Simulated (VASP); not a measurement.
# BP (F-43m) in VASP: a series of runs

BP is run at these levels: LDA; tasks: relaxation of cell and atoms, single point.

All numbers are computed with VASP 6.6.1; they aren't measurements. Logs are shortened: lines on timing, memory, paths and dates and some standing lists are left out, and cuts for length are marked.

**1. The cell of the first run**

It takes space group F-43m (No. 216, cubic). Conventional cell: a = 4.490 Å, b = 4.490 Å, c = 4.490 Å, α = 90.00°, β = 90.00°, γ = 90.00°. Within 2.6 Å of B (site symmetry -43m) lie 4 P at 1.94 Å. Within 2.6 Å of P (site symmetry -43m) lie 4 B at 1.94 Å.

**2. Relaxation of cell and atoms, LDA**

INCAR reads:

```
SYSTEM = BP
  PREC = Accurate
  ENCUT = 500
  EDIFF = 1E-7
  ISMEAR = 0
  SIGMA = 0.01
  LREAL = .False.
  LASPH = .True.
  NELM = 120
  ALGO = Normal
  ISIF = 3
  LWAVE = .False.
  LCHARG = .False.
  GGA = CA
  IBRION = 2
  NSW = 80
  EDIFFG = -0.001
  GGA_COMPAT = .False.
  NELMIN = 4
```

KPOINTS reads:

```
Automatic mesh
0
Gamma
  12 12 12
  0 0 0
```

POSCAR reads:

```
BP
1.0
    0.0000000000      2.2452369710      2.2452369710
    2.2452369710      0.0000000000      2.2452369710
    2.2452369710      2.2452369710      0.0000000000
B P
1 1
Direct
    0.0000000000      0.0000000000      0.0000000000
    0.2500000000      0.2500000000      0.2500000000
```

Potentials or basis: VASP PAW LDA potentials, release 64 (B, P).

Command:

```sh
$ cat potpaw_LDA.64/B/POTCAR potpaw_LDA.64/P/POTCAR > POTCAR
$ mpirun -np 1 vasp_std > vasp.out
```

OUTCAR:

```text
SYSTEM = BP
   PREC = Accurate
   ENCUT = 500
   EDIFF = 1E-7
   ISMEAR = 0
   LREAL = .False.
   LASPH = .True.
   NELM = 120
   ISIF = 3
   GGA = CA
   IBRION = 2
   NSW = 80
   EDIFFG = -0.001
   NELMIN = 4

 ion  position               nearest neighbor table
   1  0.000  0.000  0.000-   2 1.94   2 1.94   2 1.94   2 1.94
   2  0.250  0.250  0.250-   1 1.94   1 1.94   1 1.94   1 1.94

  LATTYP: Found a face centered cubic cell.
 ALAT       =     4.4904739420

  Lattice vectors:

 A1 = (   0.0000000000,   2.2452369710,   2.2452369710)
 A2 = (   2.2452369710,   0.0000000000,   2.2452369710)
 A3 = (   2.2452369710,   2.2452369710,   0.0000000000)

Analysis of symmetry for initial positions (statically):
=====================================================================
 Subroutine PRICEL returns:
 Original cell was already a primitive cell.

 Routine SETGRP: Setting up the symmetry group for a
 face centered cubic supercell.

 Subroutine GETGRP returns: Found 24 space group operations
 (whereof 24 operations were pure point group operations)
 out of a pool of 48 trial point group operations.

The static configuration has the point symmetry T_d .

Analysis of symmetry for dynamics (positions and initial velocities):
=====================================================================
 Subroutine PRICEL returns:
 Original cell was already a primitive cell.

 Routine SETGRP: Setting up the symmetry group for a
 face centered cubic supercell.

 Subroutine GETGRP returns: Found 24 space group operations
 (whereof 24 operations were pure point group operations)
 out of a pool of 48 trial point group operations.

The dynamic configuration has the point symmetry T_d .

 Subroutine INISYM returns: Found 24 space group operations
 (whereof 24 operations are pure point group operations),
 and found     1 'primitive' translations

----------------------------------------------------------------------------------------

                                     Primitive cell

  volume of cell :      22.6369

  direct lattice vectors                    reciprocal lattice vectors
     0.000000000  2.245236971  2.245236971    -0.222693643  0.222693643  0.222693643
     2.245236971  0.000000000  2.245236971     0.222693643 -0.222693643  0.222693643
     2.245236971  2.245236971  0.000000000     0.222693643  0.222693643 -0.222693643

  length of vectors
     3.175244575  3.175244575  3.175244575     0.385716704  0.385716704  0.385716704

  position of ions in fractional coordinates (direct lattice)
     0.000000000  0.000000000  0.000000000
     0.250000000  0.250000000  0.250000000

  ion indices of the primitive-cell ions
   primitive index   ion index
                 1           1
                 2           2

----------------------------------------------------------------------------------------

 KPOINTS: Automatic mesh

Automatic generation of k-mesh.
 Grid dimensions read from file:
 generate k-points for:   12   12   12

 Generating k-lattice:

  Cartesian coordinates                     Fractional coordinates (reciprocal lattice)
    -0.018557804  0.018557804  0.018557804     0.083333333  0.000000000  0.000000000
     0.018557804 -0.018557804  0.018557804     0.000000000  0.083333333  0.000000000
     0.018557804  0.018557804 -0.018557804     0.000000000  0.000000000  0.083333333

  Length of vectors
     0.032143059  0.032143059  0.032143059

  Shift w.r.t. Gamma in fractional coordinates (k-lattice)
     0.000000000  0.000000000  0.000000000

 Subroutine IBZKPT returns following result:
 ===========================================

 Found     72 irreducible k-points:

 Following reciprocal coordinates:
            Coordinates               Weight
  0.000000  0.000000  0.000000      1.000000
  0.083333  0.000000  0.000000      8.000000
  0.166667  0.000000  0.000000      8.000000
  0.250000  0.000000  0.000000      8.000000
  0.333333  0.000000  0.000000      8.000000
  0.416667  0.000000  0.000000      8.000000
[... 16 lines left out ...]
  0.500000  0.166667  0.000000     24.000000
 -0.416667  0.166667  0.000000     24.000000
 [... further k-points ...]
   k-points           NKPTS =     72   k-points in BZ     NKDIM =     72   number of bands    NBANDS=      8
   number of dos      NEDOS =    301   number of ions     NIONS =      2
   total plane-waves  NPLWV =  13824
   dimension x,y,z NGX =    24 NGY =   24 NGZ =   24
   dimension x,y,z NGXF=    48 NGYF=   48 NGZF=   48
   ions per type =               1   1
   NGX,Y,Z   is equivalent  to a cutoff of  12.57, 12.57, 12.57 a.u.
   NGXF,Y,Z  is equivalent  to a cutoff of  25.13, 25.13, 25.13 a.u.
 SYSTEM =  BP
   PREC   = accura    normal or accurate (medium, high low for compatibility)
   ISTART =      0    job   : 0-new  1-cont  2-samecut
   ICHARG =      2    charge: 1-file 2-atom 10-const
   ISPIN  =      1    spin polarized calculation?
   LNONCOLLINEAR =      F non collinear calculations
   LSORBIT =      F    spin-orbit coupling
   LASPH  =      T    aspherical Exc in radial PAW
   ENCUT  =  500.0 eV  36.75 Ry    6.06 a.u.   5.79  5.79  5.79*2*pi/ulx,y,z
   NELM   =    120;   NELMIN=  4; NELMDL= -5     # of ELM steps
   EDIFF  = 0.1E-06   stopping-criterion for ELM
   LREAL  =      F    real-space projection
   EDIFFG = -.1E-02   stopping-criterion for IOM
   NSW    =     80    number of steps for IOM
   IBRION =      2    ionic relax: 0-MD 1-quasi-New 2-CG
   NFREE  =      1    steps in history (QN), initial steepest desc. (CG)
   ISIF   =      3    stress and relaxation
   ISYM   =      2    0-nonsym 1-usesym 2-fastsym
   POTIM  = 0.5000    time-step for ionic-motion
   TEBEG  =    0.0;   TEEND  =   0.0 temperature during run
   PSTRESS=    0.0 pullay stress
   NELECT =       8.0000    total number of electrons
   NUPDOWN=      -1.0000    fix difference up-down
   EMIN   =  10.00;   EMAX   =-10.00  energy-range for DOS
   EFERMI =   0.00;   METHOD = LEGACY
   ISMEAR =     0;   SIGMA  =   0.01  broadening in eV -4-tet -1-fermi 0-gaus
   EFERMI_NEDOS =   21; number of points for ismear=-14 and -15
   IALGO  =     38    algorithm
   IMIX   =      4    mixing-type and parameters
     AMIX     =   0.40;   BMIX     =  1.00
     AMIX_MAG =   1.60;   BMIX_MAG =  1.00
  volume/ion in A,a.u.               =      11.32        76.38
  Fermi-wavevector in a.u.,A,eV,Ry     =   1.157442  2.187249 18.227350  1.339672
  Thomas-Fermi vector in A             =   2.294054
   LORBIT       =      0    0 simple, 1 ext, 2 COOP (PROOUT), +10 PAW based schemes
   GGA     = CA    functional components
   LHFCALC =     F    Hartree Fock is set to
   AEXX    =    0.0000 exact exchange contribution
   IVDW    =     0    specifies the selected vdW correction
   LEPSILON=     F    determine dielectric tensor
   LRPA    =     F    only Hartree local field effects (RPA)
 conjugate gradient relaxation of ions
 non-spin polarized calculation
 Gauss-broadening in eV      SIGMA  =   0.01
  energy-cutoff  :      500.00
  volume of cell :       22.64
 maximum number of plane-waves:       589
   NGX = 11   NGY = 11   NGZ = 11

--------------------------------------- Ionic step        1  -------------------------------------------

 number of electron       8.0000001 magnetization

 Free energy of the ion-electron system (eV)
  ---------------------------------------------------
  ext. energy  EPLUGINS =         0.00000000
  ---------------------------------------------------
  free energy    TOTEN  =       -14.39936420 eV

  energy without entropy =      -14.39936420  energy(sigma->0) =      -14.39936420

------------------------ aborting loop because EDIFF is reached ----------------------------------------

  FORCE on cell =-STRESS in cart. coord.  units (eV):
  Direction    XX          YY          ZZ          XY          YZ          ZX
  --------------------------------------------------------------------------------------
  -------------------------------------------------------------------------------------
  Total       -0.0152409     -0.0152409     -0.0152409      0.0000000      0.0000000     -0.0000000
  in kB       -1.0787128     -1.0787128     -1.0787128      0.0000000      0.0000000     -0.0000000
  external PRESSURE =      -1.0787128 kB  Pullay stress =       0.0000000 kB
[... 57 lines left out ...]
  energy  without entropy=      -14.3993656298  energy(sigma->0) =      -14.39936563

--------------------------------------- Ionic step        3  -------------------------------------------

 number of electron       8.0000001 magnetization

 Free energy of the ion-electron system (eV)
  ---------------------------------------------------
  ext. energy  EPLUGINS =         0.00000000
  ---------------------------------------------------
  free energy    TOTEN  =       -14.39936872 eV

  energy without entropy =      -14.39936872  energy(sigma->0) =      -14.39936872

 E-fermi :   7.8567     XC(G=0): -11.2214

 val. band max:        7.7942100851   @ k =   0.0000   0.0000   0.0000
 cond. band min:       8.9379840853   @ k =   0.4167   0.4167   0.0000
 fundamental gap:      1.1437740002
 Fermi energy:         7.8567147964

 k-point     1 :       0.0000    0.0000    0.0000
  band No.  band energies     occupation
      1      -7.8825      2.00000
      2       7.7942      2.00000
      3       7.7942      2.00000
      4       7.7942      2.00000
      5      11.2242      0.00000
      6      11.2242      0.00000
      7      11.2242      0.00000
      8      15.6584      0.00000
[... 243 lines left out ...]
 k-point    24 :      -0.4167    0.1667    0.0000
  band No.  band energies     occupation
      1      -4.0960      2.00000
      2      -0.9597      2.00000
      3       3.8232      2.00000
      4       5.4278      2.00000
      5      11.3167      0.00000
      6      13.9502      0.00000
      7      14.2406      0.00000
      8      18.2768      0.00000

 [... further k-points ...]

------------------------ aborting loop because EDIFF is reached ----------------------------------------

  FORCE on cell =-STRESS in cart. coord.  units (eV):
  Direction    XX          YY          ZZ          XY          YZ          ZX
  --------------------------------------------------------------------------------------
  -------------------------------------------------------------------------------------
  Total        0.0004111      0.0004111      0.0004111     -0.0000000      0.0000000     -0.0000000
  in kB        0.0291156      0.0291156      0.0291156     -0.0000000      0.0000000     -0.0000000
  external PRESSURE =       0.0291156 kB  Pullay stress =       0.0000000 kB
[... 17 lines left out ...]
  FREE ENERGIE OF THE ION-ELECTRON SYSTEM (eV)
  ---------------------------------------------------
  free  energy   TOTEN  =       -14.3993687218 eV

  energy  without entropy=      -14.3993687218  energy(sigma->0) =      -14.39936872

 reached required accuracy - stopping structural energy minimisation
```

Run time: 8.6 s. Hardware: 1 thread of Intel Xeon (Emerald Rapids), shared host; peak memory 0.13 GiB.

What came out:

* Free energy: -14.3994 eV
* Relaxed volume: 11.31 Å³/atom
* Relaxed cell: a = 3.175 Å, b = 3.175 Å, c = 3.175 Å, α = 60.00°, β = 60.00°, γ = 60.00°
* Space group after relaxing (to 0.1 Å): F-43m (No. 216)
* Energy gained by relaxing: 0.0 meV/atom
* Ionic steps: 3
* Pressure after relaxing: 0.0 GPa
* Band gap on the k mesh: 1.14 eV (least direct gap 3.43 eV)

Final structure:
```cif
data_structure
_symmetry_space_group_name_H-M 'P 1'
_symmetry_Int_Tables_number 1
_cell_length_a 3.1746
_cell_length_b 3.1746
_cell_length_c 3.1746
_cell_angle_alpha 60.000
_cell_angle_beta 60.000
_cell_angle_gamma 60.000
_cell_volume 22.62
loop_
_atom_site_label
_atom_site_type_symbol
_atom_site_fract_x
_atom_site_fract_y
_atom_site_fract_z
_atom_site_occupancy
B1 B 0.00000 0.00000 0.00000 1
P1 P 0.25000 0.25000 0.25000 1
```

A k mesh can miss the band edges.

**3. Single point, LDA**

INCAR reads:

```
SYSTEM = BP
PREC = Accurate
ENCUT = 500
EDIFF = 1E-6
ISMEAR = 0
SIGMA = 0.01
LREAL = .False.
LASPH = .True.
NELM = 120
ALGO = Normal
ISIF = 2
LWAVE = .False.
LCHARG = .True.
GGA = CA
LELF = .True.
LVHAR = .True.
NBANDS = 11
GGA_COMPAT = .False.
```

KPOINTS is that of step 2.

POSCAR is that of step 2.

Potentials or basis: VASP PAW LDA potentials, release 64 (B, P).

Command:

```sh
$ cat potpaw_LDA.64/B/POTCAR potpaw_LDA.64/P/POTCAR > POTCAR
$ mpirun -np 1 vasp_std > vasp.out
```

OUTCAR:

```text
SYSTEM = BP
   PREC = Accurate
   ENCUT = 500
   EDIFF = 1E-6
   ISMEAR = 0
   LREAL = .False.
   LASPH = .True.
   NELM = 120
   ISIF = 2
   GGA = CA

 ion  position               nearest neighbor table
   1  0.000  0.000  0.000-   2 1.94   2 1.94   2 1.94   2 1.94
   2  0.250  0.250  0.250-   1 1.94   1 1.94   1 1.94   1 1.94

  LATTYP: Found a face centered cubic cell.
 ALAT       =     4.4904739420

  Lattice vectors:

 A1 = (   0.0000000000,   2.2452369710,   2.2452369710)
 A2 = (   2.2452369710,   0.0000000000,   2.2452369710)
 A3 = (   2.2452369710,   2.2452369710,   0.0000000000)

Analysis of symmetry for initial positions (statically):
=====================================================================
 Subroutine PRICEL returns:
 Original cell was already a primitive cell.

 Routine SETGRP: Setting up the symmetry group for a
 face centered cubic supercell.

 Subroutine GETGRP returns: Found 24 space group operations
 (whereof 24 operations were pure point group operations)
 out of a pool of 48 trial point group operations.

The static configuration has the point symmetry T_d .

Analysis of symmetry for dynamics (positions and initial velocities):
=====================================================================
 Subroutine PRICEL returns:
 Original cell was already a primitive cell.

 Routine SETGRP: Setting up the symmetry group for a
 face centered cubic supercell.

 Subroutine GETGRP returns: Found 24 space group operations
 (whereof 24 operations were pure point group operations)
 out of a pool of 48 trial point group operations.

The dynamic configuration has the point symmetry T_d .

 Subroutine INISYM returns: Found 24 space group operations
 (whereof 24 operations are pure point group operations),
 and found     1 'primitive' translations

----------------------------------------------------------------------------------------

                                     Primitive cell

  volume of cell :      22.6369

[... 115 lines left out ...]
   AEXX    =    0.0000 exact exchange contribution
   IVDW    =     0    specifies the selected vdW correction
   LEPSILON=     F    determine dielectric tensor
   LRPA    =     F    only Hartree local field effects (RPA)
 non-spin polarized calculation
 Gauss-broadening in eV      SIGMA  =   0.01
  energy-cutoff  :      500.00
  volume of cell :       22.64
 maximum number of plane-waves:       589
   NGX = 11   NGY = 11   NGZ = 11

 number of electron       8.0000001 magnetization

 Free energy of the ion-electron system (eV)
  ---------------------------------------------------
  ext. energy  EPLUGINS =         0.00000000
  ---------------------------------------------------
  free energy    TOTEN  =       -14.39936419 eV

  energy without entropy =      -14.39936419  energy(sigma->0) =      -14.39936419

 E-fermi :   7.8737     XC(G=0): -11.2188

 val. band max:        7.7868457072   @ k =   0.0000   0.0000   0.0000
 cond. band min:       8.9313211641   @ k =   0.4167   0.4167   0.0000
 fundamental gap:      1.1444754569
 Fermi energy:         7.8736999761

 k-point     1 :       0.0000    0.0000    0.0000
  band No.  band energies     occupation
      1      -7.8844      2.00000
      2       7.7868      2.00000
      3       7.7868      2.00000
      4       7.7868      2.00000
      5      11.2158      0.00000
      6      11.2158      0.00000
      7      11.2159      0.00000
      8      15.6416      0.00000
      9      19.2686      0.00000
     10      20.0621      0.00000
     11      20.0621      0.00000
[... 309 lines left out ...]
 k-point    24 :      -0.4167    0.1667    0.0000
  band No.  band energies     occupation
      1      -4.1004      2.00000
      2      -0.9631      2.00000
      3       3.8174      2.00000
      4       5.4216      2.00000
      5      11.3088      0.00000
      6      13.9414      0.00000
      7      14.2297      0.00000
      8      18.2652      0.00000
      9      19.8184      0.00000
     10      20.7122      0.00000
     11      23.9970      0.00000

 [... further k-points ...]

------------------------ aborting loop because EDIFF is reached ----------------------------------------

  FORCE on cell =-STRESS in cart. coord.  units (eV):
  Direction    XX          YY          ZZ          XY          YZ          ZX
  --------------------------------------------------------------------------------------
  -------------------------------------------------------------------------------------
  Total       -0.0153819     -0.0153819     -0.0153819     -0.0000000     -0.0000000     -0.0000000
  in kB       -1.0886913     -1.0886913     -1.0886913     -0.0000000     -0.0000000     -0.0000000
  external PRESSURE =      -1.0886913 kB  Pullay stress =       0.0000000 kB

 VOLUME and BASIS-vectors are now :
 -----------------------------------------------------------------------------
  energy-cutoff  :      500.00
  volume of cell :       22.64
      direct lattice vectors                 reciprocal lattice vectors
     0.000000000  2.245236971  2.245236971    -0.222693643  0.222693643  0.222693643
     2.245236971  0.000000000  2.245236971     0.222693643 -0.222693643  0.222693643
     2.245236971  2.245236971  0.000000000     0.222693643  0.222693643 -0.222693643

 POSITION                                       TOTAL-FORCE (eV/Angst)
 -----------------------------------------------------------------------------------
      0.00000      0.00000      0.00000        -0.000000     -0.000000     -0.000000
      1.12262      1.12262      1.12262         0.000000      0.000000      0.000000
 -----------------------------------------------------------------------------------
    total drift:                                0.000000      0.000000      0.000000

  FREE ENERGIE OF THE ION-ELECTRON SYSTEM (eV)
  ---------------------------------------------------
  free  energy   TOTEN  =       -14.3993641892 eV

  energy  without entropy=      -14.3993641892  energy(sigma->0) =      -14.39936419
```

OSZICAR:

```text
N       E                     dE             d eps       ncg     rms          rms(c)
DAV:   1     0.852026368232E+01    0.85203E+01   -0.38887E+03  1584   0.634E+02
DAV:   2    -0.146466484071E+02   -0.23167E+02   -0.22040E+02  2130   0.111E+02
DAV:   3    -0.152967113197E+02   -0.65006E+00   -0.64811E+00  2003   0.162E+01
DAV:   4    -0.152993356528E+02   -0.26243E-02   -0.26241E-02  1809   0.120E+00
DAV:   5    -0.152993488321E+02   -0.13179E-04   -0.13179E-04  1969   0.859E-02    0.768E+00
DAV:   6    -0.145351929154E+02    0.76416E+00   -0.17090E+00  1797   0.569E+00    0.404E+00
DAV:   7    -0.144122711103E+02    0.12292E+00   -0.28389E-01  1969   0.266E+00    0.132E+00
DAV:   8    -0.143993233847E+02    0.12948E-01   -0.32294E-02  1845   0.972E-01    0.232E-01
DAV:   9    -0.143993677767E+02   -0.44392E-04   -0.79687E-04  1827   0.198E-01    0.165E-01
DAV:  10    -0.143993623990E+02    0.53777E-05   -0.12784E-04  1761   0.641E-02    0.358E-02
DAV:  11    -0.143993646874E+02   -0.22884E-05   -0.79707E-06  1947   0.142E-02    0.429E-02
DAV:  12    -0.143993641892E+02    0.49823E-06   -0.26420E-06  1085   0.689E-03
   1 F= -.14399364E+02 E0= -.14399364E+02  d E =-.169494E-37
```

Wall time 13 s (1 thread of AMD EPYC (Zen 3), shared host); peak memory 0.1 GiB.

What came out:

| Quantity | Value |
| --- | --- |
| Free energy | -14.3994 eV |
| Pressure | -0.1 GPa |
| Band gap on the k mesh | 1.14 eV (least direct gap 3.43 eV) |
